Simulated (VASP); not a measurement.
# Hf2S (P6_3/mmc) in VASP: settings compared, part 2 of 2

VASP 6.6.1. The steps go on from the part before.

## (4) Single point, PBEsol+D4

This run uses another cell than the first one, of 18.68 Å³/atom.

Input file INCAR:

```
ALGO = Fast ; EDIFF = 1E-7
ENCUT = 520 ; GGA = PS
ISIF = 2 ; ISMEAR = 0
IVDW = 13 ; LASPH = T
LCHARG = F ; LREAL = F
LWAVE = F ; NBANDS = 35
NELM = 60 ; PREC = Accurate
SIGMA = 0.1
```

Input file KPOINTS:

```
k-points
0
Gamma
  12 12 4
```

Input file POSCAR:

```
Hf2S
1.0
    3.3342142219      0.0000000000      0.0000000000
   -1.6671071109      2.8875142178      0.0000000000
    0.0000000000      0.0000000000     11.6401997120
Hf S
4 2
Direct
    0.6666666667      0.3333333333      0.8987196626
    0.3333333333      0.6666666667      0.3987196626
    0.6666666667      0.3333333333      0.6012803374
    0.3333333333      0.6666666667      0.1012803374
    0.0000000000      0.0000000000      0.7500000000
    0.0000000000      0.0000000000      0.2500000000
```

On the command line:

```console
$ cat potpaw_PBE.64/Hf_pv/POTCAR potpaw_PBE.64/S/POTCAR > POTCAR
$ mpirun -np 1 vasp_std > vasp.out
```

Wall time 5.5 min (1 thread of Oxide Virtual Turin-like, shared host); peak memory 0.32 GiB.

The run converged. Its results:

* Free energy: -58.4486 eV
* Pressure: -0.4 GPa
* Largest force: 0.010 eV/Å
* Band gap on the k mesh: zero (bands 26 and 27 overlap by 1.03 eV)
* Dispersion energy per atom: -0.165 eV

Forces in eV/Å, atoms in the order of the input:
```
Hf   0.000  0.000 -0.010
Hf   0.000  0.000 -0.010
Hf   0.000  0.000  0.010
Hf   0.000  0.000  0.010
S    0.000  0.000  0.000
S    0.000  0.000  0.000
```

Levels at points of the mesh, in eV from the Fermi level:
```tsv
k point	band 22	band 23	band 24	band 25	band 26	band 27	band 28	band 29	band 30	band 31
(0.00, 0.00, 0.00)	-3.12	-1.51	-0.14	-0.06	0.48	0.48	0.57	0.57	0.85	0.85
(0.50, 0.00, 0.00)	-2.47	-1.75	-1.32	-1.19	-0.70	-0.55	0.90	1.01	2.68	3.34
(0.00, 0.00, 0.50)	-3.40	-1.16	-1.16	0.41	0.41	0.41	0.41	1.42	1.42	1.64
(0.50, 0.00, 0.50)	-2.40	-1.77	-1.77	-0.95	-0.95	0.30	0.30	1.49	1.49	4.00
```

Caveat: the PAW data sets were made with another functional, which shifts forces and pressure a little; spin-orbit coupling is left out, which moves the levels of the heavy elements.

## (5) Single point, PBEsol

This run uses another cell than the first one, of 18.85 Å³/atom.

Input file INCAR:

```
SYSTEM = Hf2S
ALGO = Fast
EDIFF = 1E-6
ENCUT = 520
GGA = PS
ISIF = 2
ISMEAR = 0
LASPH = .True.
LCHARG = .False.
LREAL = .False.
LWAVE = .False.
NBANDS = 35
NELM = 80
PREC = Accurate
SIGMA = 0.1
```

Input file KPOINTS:

```
k-points
0
Gamma
  12 12 4
  0 0 0
```

Input file POSCAR:

```
Hf2S
1.0
    3.3462107057      0.0000000000      0.0000000000
   -1.6731053529      2.8979034776      0.0000000000
    0.0000000000      0.0000000000     11.6653050860
Hf S
4 2
Direct
    0.6666666667      0.3333333333      0.8985898498
    0.3333333333      0.6666666667      0.3985898498
    0.6666666667      0.3333333333      0.6014101502
    0.3333333333      0.6666666667      0.1014101502
    0.0000000000      0.0000000000      0.7500000000
    0.0000000000      0.0000000000      0.2500000000
```

On the command line:

```console
$ cat potpaw_PBE.64/Hf_pv/POTCAR potpaw_PBE.64/S/POTCAR > POTCAR
$ mpirun -np 1 vasp_std > vasp.out
```

It took 4.9 min on 1 thread of Oxide Virtual Turin-like, shared host; peak memory 0.33 GiB.

The run converged. Its results:

```yaml
Free_energy: -57.4600 eV
Pressure: -0.4 GPa
Band_gap_on_the_k_mesh: zero (bands 26 and 27 overlap by 1.03 eV)
```

Levels at points of the mesh, in eV from the Fermi level:
| k point | band 22 | band 23 | band 24 | band 25 | band 26 | band 27 | band 28 | band 29 | band 30 | band 31 |
| --- | --- | --- | --- | --- | --- | --- | --- | --- | --- | --- |
| (0.00, 0.00, 0.00) | -3.09 | -1.52 | -0.15 | -0.04 | 0.48 | 0.48 | 0.56 | 0.56 | 0.84 | 0.84 |
| (0.50, 0.00, 0.00) | -2.44 | -1.75 | -1.31 | -1.19 | -0.71 | -0.55 | 0.90 | 1.00 | 2.65 | 3.31 |
| (0.00, 0.00, 0.50) | -3.41 | -1.17 | -1.17 | 0.41 | 0.41 | 0.41 | 0.41 | 1.41 | 1.41 | 1.62 |
| (0.50, 0.00, 0.50) | -2.38 | -1.76 | -1.76 | -0.97 | -0.97 | 0.30 | 0.30 | 1.47 | 1.47 | 3.95 |

Caveat: the PAW data sets were made with another functional, which shifts forces and pressure a little; spin-orbit coupling is left out, which moves the levels of the heavy elements.

## (6) Single point, PBEsol+D3(BJ)

This run uses another cell than the first one, of 19.26 Å³/atom.

Input file INCAR:

```
SYSTEM = Hf2S
PREC     = Accurate       ! precision mode
ENCUT    = 520            ! plane-wave cutoff, eV
EDIFF    = 1E-6           ! SCF threshold, eV
ISMEAR   = 0              ! smearing method
SIGMA    = 0.1            ! smearing width, eV
LREAL    = .FALSE.        ! projectors in reciprocal space
LASPH    = .TRUE.         ! aspherical terms in the spheres
NELM     = 60             ! most SCF steps
ALGO     = Fast           ! electronic algorithm
ISIF     = 2              ! what is computed and relaxed
LWAVE    = .FALSE.        ! write WAVECAR
LCHARG   = .FALSE.        ! write CHGCAR
GGA      = PS             ! functional
IVDW     = 12             ! dispersion correction
NBANDS   = 35             ! bands
```

Input file KPOINTS:

```
regular mesh
0
G
  12 12 4
  0 0 0
```

Input file POSCAR:

```
Hf2S
1.0
    3.3742737662      0.0000000000      0.0000000000
   -1.6871368831      2.9222068008      0.0000000000
    0.0000000000      0.0000000000     11.7174070300
Hf S
4 2
Direct
    0.6666666667      0.3333333333      0.8998116400
    0.3333333333      0.6666666667      0.3998116400
    0.6666666667      0.3333333333      0.6001883600
    0.3333333333      0.6666666667      0.1001883600
    0.0000000000      0.0000000000      0.7500000000
    0.0000000000      0.0000000000      0.2500000000
```

Potentials or basis: VASP PAW PBE potentials, release 64 (Hf_pv, S).

On the command line:

```console
$ cat potpaw_PBE.64/Hf_pv/POTCAR potpaw_PBE.64/S/POTCAR > POTCAR
$ mpirun -np 1 vasp_std > vasp.out
```

OUTCAR:

```text
SYSTEM = Hf2S
   PREC = Accurate
   ENCUT = 520
   EDIFF = 1E-6
   ISMEAR = 0
   LREAL = .FALSE.
   LASPH = .TRUE.
   NELM = 60
   ISIF = 2
   GGA = PS
   IVDW = 12
 IVDW          = 12

 ion  position               nearest neighbor table
   1  0.667  0.333  0.900-   5 2.62   5 2.62   5 2.62   4 3.05   4 3.05   4 3.05   3 3.51
   2  0.333  0.667  0.400-   6 2.62   6 2.62   6 2.62   3 3.05   3 3.05   3 3.05   4 3.51
   3  0.667  0.333  0.600-   5 2.62   5 2.62   5 2.62   2 3.05   2 3.05   2 3.05   1 3.51
   4  0.333  0.667  0.100-   6 2.62   6 2.62   6 2.62   1 3.05   1 3.05   1 3.05   2 3.51
   5  0.000  0.000  0.750-   1 2.62   3 2.62   1 2.62   3 2.62   1 2.62   3 2.62
   6  0.000  0.000  0.250-   2 2.62   4 2.62   2 2.62   4 2.62   2 2.62   4 2.62

  LATTYP: Found a hexagonal cell.
 ALAT       =     3.3742737662
 C/A-ratio  =     3.4725715345

  Lattice vectors:

 A1 = (   3.3742737662,   0.0000000000,   0.0000000000)
 A2 = (  -1.6871368831,   2.9222068008,   0.0000000000)
 A3 = (   0.0000000000,   0.0000000000,  11.7174070300)

Analysis of symmetry for initial positions (statically):
=====================================================================
 Subroutine PRICEL returns:
 Original cell was already a primitive cell.

 Routine SETGRP: Setting up the symmetry group for a
 hexagonal supercell.

 Subroutine GETGRP returns: Found 24 space group operations
 (whereof 12 operations were pure point group operations)
 out of a pool of 24 trial point group operations.

The static configuration has the point symmetry D_3d.
 The point group associated with its full space group is D_6h.

Analysis of symmetry for dynamics (positions and initial velocities):
=====================================================================
 Subroutine PRICEL returns:
 Original cell was already a primitive cell.

 Routine SETGRP: Setting up the symmetry group for a
 hexagonal supercell.

 Subroutine GETGRP returns: Found 24 space group operations
 (whereof 12 operations were pure point group operations)
 out of a pool of 24 trial point group operations.

[... 134 lines left out ...]
   GGA     = PS    functional components
   LHFCALC =     F    Hartree Fock is set to
   AEXX    =    0.0000 exact exchange contribution
   IVDW    =    12    specifies the selected vdW correction
   LEPSILON=     F    determine dielectric tensor
   LRPA    =     F    only Hartree local field effects (RPA)
 non-spin polarized calculation
 RMM-DIIS sequential band-by-band and
 Gauss-broadening in eV      SIGMA  =   0.10
  energy-cutoff  :      520.00
  volume of cell :      115.54
 maximum number of plane-waves:      3142
 NGX is ok and might be reduce to    28

 number of electron      52.0000002 magnetization

 Free energy of the ion-electron system (eV)
  ---------------------------------------------------
  ext. energy  EPLUGINS =         0.00000000
  ---------------------------------------------------
  free energy    TOTEN  =       -57.42576592 eV

  energy without entropy =      -57.41064685  energy(sigma->0) =      -57.41820639

 E-fermi :   6.3004     XC(G=0): -11.5091

 val. band max:        6.2789446553   @ k =   0.3333  -0.0000   0.2500
 cond. band min:       6.3072159794   @ k =   0.0833   0.0833   0.2500
 fundamental gap:      0.0282713241
 Fermi energy:         6.3003895477

 k-point     1 :       0.0000    0.0000    0.0000
  band No.  band energies     occupation
      1     -24.9624      2.00000
      2     -24.8453      2.00000
      3     -24.5053      2.00000
      4     -24.4282      2.00000
      5     -24.4282      2.00000
      6     -24.4189      2.00000
[... 901 lines left out ...]
     34       9.3318      0.00000
     35       9.7657      0.00000

 [... further k-points ...]

------------------------ aborting loop because EDIFF is reached ----------------------------------------

 Edisp (eV)   -2.83199

 E8    (eV) :    -2.0276

  FORCE on cell =-STRESS in cart. coord.  units (eV):
  Direction    XX          YY          ZZ          XY          YZ          ZX
  --------------------------------------------------------------------------------------
  -------------------------------------------------------------------------------------
  Total      -5.35585    -5.35585    -5.01043     0.00000     0.00000     0.00000
  in kB     -74.27042   -74.27042   -69.48042     0.00000     0.00000     0.00000
  external pressure =      -72.67 kB  Pullay stress =        0.00 kB

 VOLUME and BASIS-vectors are now :
 -----------------------------------------------------------------------------
  energy-cutoff  :      520.00
  volume of cell :      115.54
      direct lattice vectors                 reciprocal lattice vectors
     3.374273766  0.000000000  0.000000000     0.296360067  0.171103565  0.000000000
    -1.687136883  2.922206801  0.000000000     0.000000000  0.342207129  0.000000000
     0.000000000  0.000000000 11.717407030     0.000000000  0.000000000  0.085343114

 POSITION                                       TOTAL-FORCE (eV/Angst)
 -----------------------------------------------------------------------------------
      1.68714      0.97407     10.54346         0.000000     -0.000000     -0.192982
     -0.00000      1.94814      4.68476        -0.000000      0.000000     -0.192982
      1.68714      0.97407      7.03265        -0.000000     -0.000000      0.192982
     -0.00000      1.94814      1.17395         0.000000      0.000000      0.192982
      0.00000      0.00000      8.78806        -0.000000      0.000000     -0.000000
      0.00000      0.00000      2.92935        -0.000000      0.000000     -0.000000
 -----------------------------------------------------------------------------------
    total drift:                                0.000000      0.000000     -0.000000

  FREE ENERGIE OF THE ION-ELECTRON SYSTEM (eV)
  ---------------------------------------------------
  free  energy   TOTEN  =       -60.2577534897 eV

  energy  without entropy=      -60.2426344264  energy(sigma->0) =      -60.25019396
```

OSZICAR:

```text
N       E                     dE             d eps       ncg     rms          rms(c)
DAV:   1     0.236551387896E+03    0.23655E+03   -0.27848E+04  4054   0.141E+03
DAV:   2    -0.424569599977E+02   -0.27901E+03   -0.26879E+03  4805   0.341E+02
DAV:   3    -0.594329820802E+02   -0.16976E+02   -0.16699E+02  5299   0.559E+01
DAV:   4    -0.597445354542E+02   -0.31155E+00   -0.30983E+00  5068   0.841E+00
DAV:   5    -0.597501404560E+02   -0.56050E-02   -0.55959E-02  5089   0.106E+00    0.993E+01
RMM:   6    -0.578701947222E+02    0.18799E+01   -0.24539E+00  4083   0.621E+00    0.614E+01
RMM:   7    -0.575806311980E+02    0.28956E+00   -0.54578E+00  5656   0.879E+00    0.571E+00
RMM:   8    -0.574406048734E+02    0.14003E+00   -0.10636E+00  4152   0.442E+00    0.152E+00
RMM:   9    -0.574250952950E+02    0.15510E-01   -0.75370E-02  4678   0.134E+00    0.811E-01
RMM:  10    -0.574263197272E+02   -0.12244E-02   -0.16356E-02  5832   0.543E-01    0.704E-01
RMM:  11    -0.574258962318E+02    0.42350E-03   -0.43765E-03  4773   0.278E-01    0.322E-01
RMM:  12    -0.574258311440E+02    0.65088E-04   -0.10452E-03  5010   0.142E-01    0.316E-01
RMM:  13    -0.574257848891E+02    0.46255E-04   -0.22240E-04  5285   0.566E-02    0.885E-02
RMM:  14    -0.574257734715E+02    0.11418E-04   -0.69010E-05  5536   0.285E-02    0.553E-02
RMM:  15    -0.574257713463E+02    0.21252E-05   -0.14671E-05  5014   0.136E-02    0.545E-02
RMM:  16    -0.574257686233E+02    0.27230E-05   -0.77417E-05  6093   0.335E-02    0.206E-02
RMM:  17    -0.574257665785E+02    0.20448E-05   -0.48132E-06  4287   0.108E-02    0.146E-02
RMM:  18    -0.574257659171E+02    0.66144E-06   -0.16343E-06  3458   0.488E-03
   1 F= -.60257753E+02 E0= -.60250194E+02  d E =-.151191E-01
```

It took 6.8 min on 1 thread of Oxide Virtual Turin-like, shared host; peak memory 0.33 GiB.

What came out:

- Free energy: -60.2578 eV
- Pressure: -7.3 GPa
- Largest force: 0.193 eV/Å
- Band gap on the k mesh: zero (bands 26 and 27 overlap by 0.92 eV)
- Dispersion energy per atom: -0.472 eV

Forces on the atoms (eV/Å):
```
Hf   0.000  0.000 -0.193
Hf   0.000  0.000 -0.193
Hf   0.000  0.000  0.193
Hf   0.000  0.000  0.193
S    0.000  0.000  0.000
S    0.000  0.000  0.000
```

Stress tensor (GPa, compression positive):
```
-7.43  0.00  0.00
 0.00 -7.43  0.00
 0.00  0.00 -6.95
```

Caveat: three body term missing; the cell stands under tension; the PAW data sets were made with another functional, which shifts forces and pressure a little; spin-orbit coupling is left out, which moves the levels of the heavy elements.

## (7) Summary

```tsv
level	cell	further INCAR settings	gap on the mesh (eV)	pressure (GPa)	largest force (eV/Å)
PBEsol+D3(BJ)	a = 3.307, b = 3.307, c = 11.597 Å, angles 90.0, 90.0, 120.0°, 6 atoms, atomic positions A	ALGO = Fast; EDIFF = 1e-06; NBANDS = 35	none	-0.4	0.01
PBEsol+D3(BJ)	a = 3.313, b = 3.313, c = 11.607 Å, angles 90.0, 90.0, 120.0°, 6 atoms, atomic positions A	ALGO = Fast; EDIFF = 1e-06; NBANDS = 35	none	-1.1	0.01
PBEsol+D4	a = 3.334, b = 3.334, c = 11.640 Å, angles 90.0, 90.0, 120.0°, 6 atoms, atomic positions B	ALGO = Fast; EDIFF = 1e-07; NBANDS = 35	none	-0.4	0.01
PBEsol	a = 3.346, b = 3.346, c = 11.665 Å, angles 90.0, 90.0, 120.0°, 6 atoms, atomic positions C	ALGO = Fast; EDIFF = 1e-06; NBANDS = 35	none	-0.4	-
PBEsol+D3(BJ)	a = 3.374, b = 3.374, c = 11.717 Å, angles 90.0, 90.0, 120.0°, 6 atoms, atomic positions D	ALGO = Fast; EDIFF = 1e-06; NBANDS = 35	none	-7.3	0.19
```

Alike in all rows: task single point; potentials or basis VASP PAW PBE potentials, release 64 (Hf_pv, S); no spin polarisation; k mesh 12 × 12 × 4; cutoff (eV) 520; smearing gaussian 0.1 eV.

Caveats: the PAW data sets were made with another functional, which shifts forces and pressure a little; spin-orbit coupling is left out, which moves the levels of the heavy elements; three body term missing (at least some runs); the cell stands under tension (at least some runs).

Absolute energies hang on the potentials; compare differences alone.

The gap in the log of VASP goes by the Fermi energy; the results here count the filled bands.